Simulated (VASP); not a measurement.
YB6: relaxation of cell and atoms with LDA

Crystal: YB6.

```
Y B
1.0
     4.11300    0.00000    0.00000
     0.00000    4.11300    0.00000
     0.00000    0.00000    4.11300
Y B
1 6
Direct
  0.00000 0.00000 0.00000
  0.20700 0.50000 0.50000
  0.50000 0.20700 0.50000
  0.79300 0.50000 0.50000
  0.50000 0.79300 0.50000
  0.50000 0.50000 0.20700
  0.50000 0.50000 0.79300
```

* Program: VASP 6.6.1
* Task: relaxation of cell and atoms
* Functional: LDA
* Potentials or basis: VASP PAW LDA potentials, release 64 (Y_sv, B)
* Cutoff: 500 eV
* k mesh: 6 × 6 × 6
* Occupations: gaussian, width 0.1 eV
* Spin: no spin polarisation
* Dipole correction: no
* Further INCAR settings: ALGO = Normal; EDIFF = 1e-07; IBRION = 2; EDIFFG = -0.05; NSW = 100; ISIF = 3

- Relaxed volume: 9.44 Å³/atom
- Relaxed cell: a = 4.043 Å, b = 4.043 Å, c = 4.043 Å, α = 90.00°, β = 90.00°, γ = 90.00°
- Space group after relaxing (to 0.1 Å): Pm-3m (No. 221)
- Energy gained by relaxing: 39.8 meV/atom
- Ionic steps: 7
- Pressure after relaxing: 0.0 GPa
- Band gap on the k mesh: zero (an odd number of electrons rules out a gap without spin polarisation)

The path:
| step | energy change (eV) | largest force (eV/Å) | pressure (GPa) | volume (Å³) |
| --- | --- | --- | --- | --- |
| 1 | 0.0000 | 1.9841 | -6.24 | 69.58 |
| 2 | 0.6374 | 5.1323 | 1.62 | 65.75 |
| 3 | -0.2403 | 0.2225 | -5.60 | 68.14 |
| 4 | -0.2670 | 0.0498 | 3.33 | 64.93 |
| 5 | -0.2784 | 0.0505 | 0.01 | 66.04 |
| 6 | -0.2781 | 0.0966 | -0.03 | 66.10 |
| 7 | -0.2785 | 0.0002 | 0.00 | 66.06 |

Final structure:
```
Y B
1.0
     4.04252    0.00000    0.00000
     0.00000    4.04252    0.00000
     0.00000    0.00000    4.04252
Y B
1 6
Direct
  0.00000 0.00000 0.00000
  0.19902 0.50000 0.50000
  0.50000 0.19902 0.50000
  0.80098 0.50000 0.50000
  0.50000 0.80098 0.50000
  0.50000 0.50000 0.19902
  0.50000 0.50000 0.80098
```

Levels at points of the mesh, in eV from the Fermi level:
| k point | band 11 | band 12 | band 13 | band 14 | band 15 | band 16 | band 17 | band 18 |
| --- | --- | --- | --- | --- | --- | --- | --- | --- |
| (0.00, 0.00, 0.00) | -7.09 | -2.08 | -2.08 | -2.08 | 1.00 | 1.00 | 1.08 | 1.08 |
| (0.50, 0.00, 0.00) | -4.01 | -4.01 | -3.46 | -2.76 | -1.40 | 1.20 | 1.20 | 1.48 |
| (0.50, 0.50, 0.00) | -4.77 | -4.77 | -3.09 | -3.09 | 1.58 | 1.58 | 1.86 | 2.33 |
| (0.50, 0.50, 0.50) | -6.04 | -2.63 | -2.63 | -2.63 | 2.68 | 2.88 | 2.88 | 3.24 |

It took 2.6 min on 1 thread of Intel Xeon 8481C (shared host), peak memory 0.18 GiB.

Caveat: an odd number of electrons without spin polarisation forces a metal; a magnetic or distorted state may lie lower. LDA usually gives volumes a few per cent too small.
